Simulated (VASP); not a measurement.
# Pb (P6_3/mmc) in VASP: single point with PBE

Aim: the single point of Pb with PBE.

Everything below comes from runs of VASP 6.6.1. Logs are shortened: lines on timing, memory, paths and dates and some standing lists are left out, and cuts for length are marked.

### 1 The cell of the first run

Symmetry: P6_3/mmc, No. 194, hexagonal system. The conventional cell has a = 4.983 Å, b = 4.983 Å, c = 8.180 Å, α = 90.00°, β = 90.00°, γ = 120.00°. Pb (site symmetry 3m) has 4 Pb at 3.05 to 3.07 Å within 4.0 Å.

This isn't the form of Pb at room conditions, which is fcc.

### 2 Single point, PBE

Input file INCAR:

```
SYSTEM = Pb
PREC = Accurate
ENCUT = 520
EDIFF = 1E-7
ISMEAR = 0
SIGMA = 0.1
LREAL = .False.
LASPH = .True.
NELM = 80
ALGO = Fast
ISIF = 2
LWAVE = .False.
LCHARG = .False.
GGA = PE
NBANDS = 36
```

Input file KPOINTS:

```
regular mesh
0
Gamma
  12 12 6
  0 0 0
```

Input file POSCAR:

```
Pb
1.0
    4.9832599851      0.0000000000      0.0000000000
   -2.4916299925      4.3156297407      0.0000000000
    0.0000000000      0.0000000000      8.1796329389
Pb
4
Direct
    0.6666666667      0.3333333333      0.0624107230
    0.3333333333      0.6666666667      0.5624107230
    0.6666666667      0.3333333333      0.4375892770
    0.3333333333      0.6666666667      0.9375892770
```

Potentials or basis: VASP PAW PBE potentials, release 64 (Pb_d).

Command:

```
$ cat potpaw_PBE.64/Pb_d/POTCAR > POTCAR
$ mpirun -np 1 vasp_std > vasp.out
```

OUTCAR:

```text
SYSTEM = Pb
   PREC = Accurate
   ENCUT = 520
   EDIFF = 1E-7
   ISMEAR = 0
   LREAL = .False.
   LASPH = .True.
   NELM = 80
   ISIF = 2
   GGA = PE

 ion  position               nearest neighbor table
   1  0.667  0.333  0.062-   4 3.05   4 3.05   4 3.05   3 3.07
   2  0.333  0.667  0.562-   3 3.05   3 3.05   3 3.05   4 3.07
   3  0.667  0.333  0.438-   2 3.05   2 3.05   2 3.05   1 3.07
   4  0.333  0.667  0.938-   1 3.05   1 3.05   1 3.05   2 3.07

  LATTYP: Found a hexagonal cell.
 ALAT       =     4.9832599851
 C/A-ratio  =     1.6414220738

  Lattice vectors:

 A1 = (   4.9832599851,   0.0000000000,   0.0000000000)
 A2 = (  -2.4916299925,   4.3156297407,   0.0000000000)
 A3 = (   0.0000000000,   0.0000000000,   8.1796329389)

Analysis of symmetry for initial positions (statically):
=====================================================================
 Subroutine PRICEL returns:
 Original cell was already a primitive cell.

 Routine SETGRP: Setting up the symmetry group for a
 hexagonal supercell.

 Subroutine GETGRP returns: Found 24 space group operations
 (whereof 12 operations were pure point group operations)
 out of a pool of 24 trial point group operations.

The static configuration has the point symmetry D_3d.
 The point group associated with its full space group is D_6h.

Analysis of symmetry for dynamics (positions and initial velocities):
=====================================================================
 Subroutine PRICEL returns:
 Original cell was already a primitive cell.

 Routine SETGRP: Setting up the symmetry group for a
 hexagonal supercell.

 Subroutine GETGRP returns: Found 24 space group operations
 (whereof 12 operations were pure point group operations)
 out of a pool of 24 trial point group operations.

The dynamic configuration has the point symmetry D_3d.
 The point group associated with its full space group is D_6h.

 Subroutine INISYM returns: Found 24 space group operations
 (whereof 12 operations are pure point group operations),
 and found     1 'primitive' translations

----------------------------------------------------------------------------------------

                                     Primitive cell

  volume of cell :     175.9104

  direct lattice vectors                    reciprocal lattice vectors
     4.983259985  0.000000000  0.000000000     0.200671850  0.115857947  0.000000000
    -2.491629993  4.315629741  0.000000000     0.000000000  0.231715893  0.000000000
     0.000000000  0.000000000  8.179632939     0.000000000  0.000000000  0.122254875

  length of vectors
     4.983259985  4.983259985  8.179632939     0.231715893  0.231715893  0.122254875

  position of ions in fractional coordinates (direct lattice)
     0.666666667  0.333333333  0.062410723
     0.333333333  0.666666667  0.562410723
     0.666666667  0.333333333  0.437589277
     0.333333333  0.666666667  0.937589277

  ion indices of the primitive-cell ions
   primitive index   ion index
                 1           1
                 2           2
                 3           3
                 4           4

----------------------------------------------------------------------------------------

 KPOINTS: regular mesh

Automatic generation of k-mesh.
 Grid dimensions read from file:
 generate k-points for:   12   12    6

 Generating k-lattice:

  Cartesian coordinates                     Fractional coordinates (reciprocal lattice)
     0.016722654  0.009654829  0.000000000     0.083333333  0.000000000  0.000000000
     0.000000000  0.019309658  0.000000000     0.000000000  0.083333333  0.000000000
     0.000000000  0.000000000  0.020375812     0.000000000  0.000000000  0.166666667

  Length of vectors
     0.019309658  0.019309658  0.020375812

  Shift w.r.t. Gamma in fractional coordinates (k-lattice)
     0.000000000  0.000000000  0.000000000

 Subroutine IBZKPT returns following result:
 ===========================================

 Found     76 irreducible k-points:

 Following reciprocal coordinates:
            Coordinates               Weight
  0.000000  0.000000  0.000000      1.000000
  0.083333 -0.000000  0.000000      6.000000
  0.166667 -0.000000  0.000000      6.000000
  0.250000 -0.000000  0.000000      6.000000
  0.333333 -0.000000  0.000000      6.000000
  0.416667 -0.000000  0.000000      6.000000
[... 16 lines left out ...]
  0.250000 -0.000000  0.166667     12.000000
  0.333333 -0.000000  0.166667     12.000000
 [... further k-points ...]
   k-points           NKPTS =     76   k-points in BZ     NKDIM =     76   number of bands    NBANDS=     36
   number of dos      NEDOS =    301   number of ions     NIONS =      4
   total plane-waves  NPLWV = 102400
   dimension x,y,z NGX =    40 NGY =   40 NGZ =   64
   dimension x,y,z NGXF=    80 NGYF=   80 NGZF=  128
   ions per type =               4
   NGX,Y,Z   is equivalent  to a cutoff of  13.34, 13.34, 13.01 a.u.
   NGXF,Y,Z  is equivalent  to a cutoff of  26.69, 26.69, 26.02 a.u.
 SYSTEM =  Pb
   PREC   = accura    normal or accurate (medium, high low for compatibility)
   ISTART =      0    job   : 0-new  1-cont  2-samecut
   ICHARG =      2    charge: 1-file 2-atom 10-const
   ISPIN  =      1    spin polarized calculation?
   LNONCOLLINEAR =      F non collinear calculations
   LSORBIT =      F    spin-orbit coupling
   LASPH  =      T    aspherical Exc in radial PAW
   ENCUT  =  520.0 eV  38.22 Ry    6.18 a.u.   9.27  9.27 15.21*2*pi/ulx,y,z
   NELM   =     80;   NELMIN=  2; NELMDL= -5     # of ELM steps
   EDIFF  = 0.1E-06   stopping-criterion for ELM
   LREAL  =      F    real-space projection
   EDIFFG = 0.1E-05   stopping-criterion for IOM
   NSW    =      0    number of steps for IOM
   IBRION =     -1    ionic relax: 0-MD 1-quasi-New 2-CG
   NFREE  =      0    steps in history (QN), initial steepest desc. (CG)
   ISIF   =      2    stress and relaxation
   ISYM   =      2    0-nonsym 1-usesym 2-fastsym
   POTIM  = 0.5000    time-step for ionic-motion
   TEBEG  =    0.0;   TEEND  =   0.0 temperature during run
   PSTRESS=    0.0 pullay stress
   NELECT =      56.0000    total number of electrons
   NUPDOWN=      -1.0000    fix difference up-down
   EMIN   =  10.00;   EMAX   =-10.00  energy-range for DOS
   EFERMI =   0.00;   METHOD = LEGACY
   ISMEAR =     0;   SIGMA  =   0.10  broadening in eV -4-tet -1-fermi 0-gaus
   EFERMI_NEDOS =   21; number of points for ismear=-14 and -15
   IALGO  =     68    algorithm
   IMIX   =      4    mixing-type and parameters
     AMIX     =   0.40;   BMIX     =  1.00
     AMIX_MAG =   1.60;   BMIX_MAG =  1.00
  volume/ion in A,a.u.               =      43.98       296.78
  Fermi-wavevector in a.u.,A,eV,Ry     =   1.117825  2.112382 17.000913  1.249532
  Thomas-Fermi vector in A             =   2.254451
   LORBIT       =      0    0 simple, 1 ext, 2 COOP (PROOUT), +10 PAW based schemes
   GGA     = PE    functional components
   LHFCALC =     F    Hartree Fock is set to
   AEXX    =    0.0000 exact exchange contribution
   IVDW    =     0    specifies the selected vdW correction
   LEPSILON=     F    determine dielectric tensor
   LRPA    =     F    only Hartree local field effects (RPA)
 non-spin polarized calculation
 RMM-DIIS sequential band-by-band and
 Gauss-broadening in eV      SIGMA  =   0.10
  energy-cutoff  :      520.00
  volume of cell :      175.91
 maximum number of plane-waves:      4770
 NGX is ok and might be reduce to    40
   NGX = 19   NGY = 19   NGZ = 31

 number of electron      56.0000002 magnetization

 Free energy of the ion-electron system (eV)
  ---------------------------------------------------
  ext. energy  EPLUGINS =         0.00000000
  ---------------------------------------------------
  free energy    TOTEN  =       -13.04755530 eV

  energy without entropy =      -13.03927330  energy(sigma->0) =      -13.04341430

 E-fermi :   3.6796     XC(G=0):  -8.0874

 val. band max:        3.6685152962   @ k =   0.3333  -0.0000   0.3333
 cond. band min:       3.6886447598   @ k =   0.0000   0.0000   0.3333
 fundamental gap:      0.0201294636
 Fermi energy:         3.6795651617

 k-point     1 :       0.0000    0.0000    0.0000
  band No.  band energies     occupation
      1     -13.4450      2.00000
      2     -13.4450      2.00000
      3     -13.3848      2.00000
      4     -13.3843      2.00000
      5     -13.3843      2.00000
      6     -13.3625      2.00000
[... 28 lines left out ...]
     35       7.4747      0.00000
     36       7.7150      0.00000

 k-point     2 :       0.0833   -0.0000    0.0000
  band No.  band energies     occupation
      1     -13.4525      2.00000
      2     -13.4475      2.00000
      3     -13.3915      2.00000
      4     -13.3887      2.00000
      5     -13.3847      2.00000
      6     -13.3530      2.00000
[... 28 lines left out ...]
     35       7.6696      0.00000
     36       8.0824      0.00000

 k-point     3 :       0.1667   -0.0000    0.0000
  band No.  band energies     occupation
      1     -13.4655      2.00000
      2     -13.4531      2.00000
      3     -13.4050      2.00000
      4     -13.3984      2.00000
      5     -13.3841      2.00000
      6     -13.3379      2.00000
[... 28 lines left out ...]
     35       8.1775      0.00000
     36       8.7876      0.00000
[... 742 lines left out ...]
 k-point    23 :       0.2500   -0.0000    0.1667
  band No.  band energies     occupation
      1     -13.4696      2.00000
      2     -13.4556      2.00000
      3     -13.4167      2.00000
      4     -13.4129      2.00000
      5     -13.3841      2.00000
      6     -13.3283      2.00000
[... 28 lines left out ...]
     35       8.7083      0.00000
     36       8.8913      0.00000

 k-point    24 :       0.3333   -0.0000    0.1667
  band No.  band energies     occupation
      1     -13.4716      2.00000
      2     -13.4592      2.00000
      3     -13.4300      2.00000
      4     -13.4201      2.00000
      5     -13.3741      2.00000
      6     -13.3198      2.00000
[... 28 lines left out ...]
     35       8.9540      0.00000
     36       9.3816      0.00000

 [... further k-points ...]

------------------------ aborting loop because EDIFF is reached ----------------------------------------

  FORCE on cell =-STRESS in cart. coord.  units (eV):
  Direction    XX          YY          ZZ          XY          YZ          ZX
  --------------------------------------------------------------------------------------
  -------------------------------------------------------------------------------------
  Total       -0.0766471     -0.0766471     -0.0079051     -0.0000000      0.0000000      0.0000000
  in kB       -0.6980953     -0.6980953     -0.0719987     -0.0000000      0.0000000      0.0000000
  external PRESSURE =      -0.4893964 kB  Pullay stress =       0.0000000 kB

 VOLUME and BASIS-vectors are now :
 -----------------------------------------------------------------------------
  energy-cutoff  :      520.00
  volume of cell :      175.91
      direct lattice vectors                 reciprocal lattice vectors
     4.983259985  0.000000000  0.000000000     0.200671850  0.115857947  0.000000000
    -2.491629993  4.315629741  0.000000000     0.000000000  0.231715893  0.000000000
     0.000000000  0.000000000  8.179632939     0.000000000  0.000000000  0.122254875

 POSITION                                       TOTAL-FORCE (eV/Angst)
 -----------------------------------------------------------------------------------
      2.49163      1.43854      0.51050        -0.000000      0.000000     -0.005297
     -0.00000      2.87709      4.60031        -0.000000     -0.000000     -0.005297
      2.49163      1.43854      3.57932        -0.000000      0.000000      0.005297
     -0.00000      2.87709      7.66914         0.000000     -0.000000      0.005297
 -----------------------------------------------------------------------------------
    total drift:                               -0.000000     -0.000000      0.000000

  FREE ENERGIE OF THE ION-ELECTRON SYSTEM (eV)
  ---------------------------------------------------
  free  energy   TOTEN  =       -13.0475552958 eV

  energy  without entropy=      -13.0392733047  energy(sigma->0) =      -13.04341430
```

It took 12 min on 1 thread of Intel Xeon 8259CL, shared host; peak memory 0.53 GiB.

What came out:

* Free energy: -13.0476 eV
* Pressure: 0.0 GPa
* Largest force: 0.005 eV/Å
* Band gap on the k mesh: zero (bands 28 and 29 overlap by 0.55 eV)

Forces in eV/Å, atoms in the order of the input:
```
Pb   0.000  0.000 -0.005
Pb   0.000  0.000 -0.005
Pb   0.000  0.000  0.005
Pb   0.000  0.000  0.005
```

Levels at points of the mesh, in eV from the Fermi level:
```csv
k point,band 24,band 25,band 26,band 27,band 28,band 29,band 30,band 31,band 32,band 33
"(0.00, 0.00, 0.00)",-4.32,-1.08,-0.70,-0.70,0.30,0.41,0.41,2.23,2.23,2.49
"(0.50, 0.00, 0.00)",-6.86,-2.69,-1.77,-1.42,-0.68,0.36,0.58,3.27,3.43,3.51
"(0.00, 0.00, 0.50)",-5.63,-0.40,-0.40,-0.25,-0.25,-0.25,-0.25,3.03,3.03,3.03
"(0.50, 0.00, 0.50)",-7.42,-1.54,-1.54,-1.31,-1.31,0.11,0.11,2.13,2.13,4.90
```

Caveat: spin-orbit coupling is left out, which moves the levels of the heavy elements.
